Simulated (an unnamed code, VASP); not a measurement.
# TePdO: VASP beside the unnamed code

```xyz
3
Lattice="3.5830 0.0000 0.0000 -1.7915 3.1030 0.0000 0.0000 0.0000 29.6027" Properties=species:S:1:pos:R:3 pbc="T T T"
Pd    0.0000    0.0000    9.2049
O     0.0000    2.0686   10.0469
Te    1.7915    1.0343    7.7482
```

Alike in both runs: task single point; functional PBE; k mesh 6 × 6 × 1; occupations fermi-dirac, width 0.2 eV; no spin polarisation.

|  | VASP | unnamed code |
| --- | --- | --- |
| version | VASP 6.6.1 | unnamed code |
| potentials or method | VASP PAW PBE potentials, release 64 (Pd, O, Te) | plane waves |
| plane-wave cutoff (eV) | 520 | 420 |
| valence electrons in the cell | 22 | 40 |

The unnamed code gave:

- rms of the force components (eV/Å): 0.312

What did VASP give for the same quantities?

rms of the force components (eV/Å): 0.302.

Atom by atom the forces differ by 0.012 eV/Å (rms over components). VASP's potentials hold 22 valence electrons a cell and the unnamed code's 40, so a difference there can come from the potentials and not from the codes.

Neither program's run includes spin-orbit coupling.

Time and hardware:

|  | VASP | unnamed code |
| --- | --- | --- |
| wall time | not given | 3.3 s |
| run on | 1 core | 4 threads |
| processor | AMD EPYC 7R13 (Zen 3) | Arm Neoverse N1 |
| launch command | `mpirun -np 1 vasp_std > vasp.out` | `dft run input.yaml --threads 4 --pin off --max-ram 4608MiB --backend cpu --events-out ev --progress --plain --runs-dir out` |

Each run was timed once on a shared host, so it is rough. A run may also have computed things that aren't shown. The unnamed code was a development build. These times show the scale of the cost.
